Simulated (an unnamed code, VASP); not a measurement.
Two plane-wave programs on WS2

```
W S
1.0
     1.57900    0.91164    6.16333
    -1.57900    0.91164    6.16333
     0.00000   -1.82327    6.16333
W S
1 2
Direct
  0.00000 0.00000 0.00000
  0.75030 0.75030 0.75030
  0.48316 0.61750 0.66668
```

Alike in both runs: task single point; functional PBEsol; dispersion D3(BJ); k mesh 12 × 12 × 12; occupations gaussian, width 0.05 eV; no spin polarisation.

|  | VASP | unnamed code |
| --- | --- | --- |
| version | VASP 6.6.1 | unnamed code |
| potentials or method | VASP PAW PBE potentials, release 64 (W_sv, S) | scalar-relativistic, plane waves, PAW |
| plane-wave cutoff (eV) | 520 | 420 |
| valence electrons in the cell | 26 | 26 |

|  | VASP | unnamed code | unnamed code less VASP |
| --- | --- | --- | --- |
| gap on the k mesh at the Fermi level (eV) | 0.67 | 0.65 | -0.022 |
| least direct gap on the mesh (eV) | 1.03 | 1.02 | -0.014 |
| pressure (GPa) | 9.7 | 9.6 | -0.12 |
| traceless stress, the component that is largest in VASP (GPa) | -17.56 | -17.58 | -0.014 |
| rms of the force components (eV/Å) | 3.087 | 3.086 | -0.0014 |

VASP's potentials were made for PBE, not for PBEsol. Atom by atom the forces differ by 0.010 eV/Å (rms over components).

Spin-orbit coupling is off throughout.

Time and hardware:

- unnamed code: 100 s of wall time on 1 thread of an Intel Xeon Platinum 8259CL (Skylake/Cascade Lake), started by `dft run input.yaml --threads 1 --pin off --max-ram 2560MiB --backend cpu --events-out ev --progress --plain --runs-dir out`.

Each time is that of a single run on a shared host, so it is rough. A run may also have computed things that aren't shown. The unnamed code was a development build.
